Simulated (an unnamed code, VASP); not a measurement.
Two plane-wave programs on SnTe

INCAR

```
SYSTEM = SnTe
ALGO = Normal
EDIFF = 1E-7
EDIFFG = -0.002
ENCUT = 450
GGA_COMPAT = .FALSE.
IBRION = 2
ISIF = 2
ISMEAR = 0
LASPH = .TRUE.
LCHARG = .FALSE.
LREAL = .FALSE.
LWAVE = .FALSE.
NELM = 120
NELMIN = 4
NSW = 60
PREC = Accurate
SIGMA = 0.01
```

KPOINTS

```
k-points
0
G
  8 8 8
  0 0 0
```

POSCAR

```
SnTe
1.0
    0.0000000000      3.0868184064      3.1367063806
    3.0868184064      0.0000000000      3.1367063806
    3.0868184064      3.0868184064      0.0000000000
Sn Te
1 1
Direct
    0.0000000000      0.0000000000      0.0000000000
    0.5000000000      0.5000000000      0.5000000000
```

Input for the unnamed code:

```yaml
crystal:
  lattice:
    - [0.0, 3.0868184064, 3.1367063806]
    - [3.0868184064, 0.0, 3.1367063806]
    - [3.0868184064, 3.0868184064, 0.0]
  atoms:
    - { symbol: Sn, position: [0.0, 0.0, 0.0] }
    - { symbol: Te, position: [0.5, 0.5, 0.5] }
basis:
  ecutwfc: 420
kpoints:
  mp_grid: { grid: [8, 8, 8] }
hamiltonian:
  xc: lda
scf:
  occupations: { method: gaussian, width: 0.01 }
output:
  forces: true
  stress: true
  eigenvalues: true
relax:
  adjacent_minimum: "off"
  f_tol: 0.002
  max_steps: 40
```

Change from the starting cell: strained cell.

Alike in both runs: task relaxation of the atoms; functional LDA; k mesh 8 × 8 × 8; occupations gaussian, width 0.01 eV; no spin polarisation.

|  | VASP | unnamed code |
| --- | --- | --- |
| version | VASP 6.6.1 | unnamed code |
| potentials or method | VASP PAW LDA potentials, release 64 (Sn_d, Te) | scalar-relativistic, plane waves, PAW |
| plane-wave cutoff (eV) | 450 | 420 |
| valence electrons in the cell | 20 | 30 |

|  | VASP | unnamed code | unnamed code less VASP |
| --- | --- | --- | --- |
| gap on the k mesh at the Fermi level, each at its own relaxed structure (eV) | 0.27 | 0.26 | -0.014 |

LDA's correlation is that of Perdew and Zunger in VASP and of Perdew and Wang (1992) in the unnamed code. VASP's potentials hold 20 valence electrons a cell and the unnamed code's 30, so a difference there can come from the potentials and not from the codes. The unnamed code's warnings: stress scf threshold loose.

Neither program's run includes spin-orbit coupling. Noted on VASP's run: the relaxation stopped at its first step, so nothing moved.

Run times:

- unnamed code: 1.4 s of wall time on 4 threads of an Intel Xeon Platinum 8259CL (Skylake/Cascade Lake), started by `dft run input.yaml --threads 4 --pin off --max-ram 8192MiB --backend cpu --events-out ev --progress --plain --runs-dir out`.

Each run was timed once on a shared host, so it is rough. The unnamed code's time covers its whole relaxation. The unnamed code was a development build. These times show the scale of the cost.
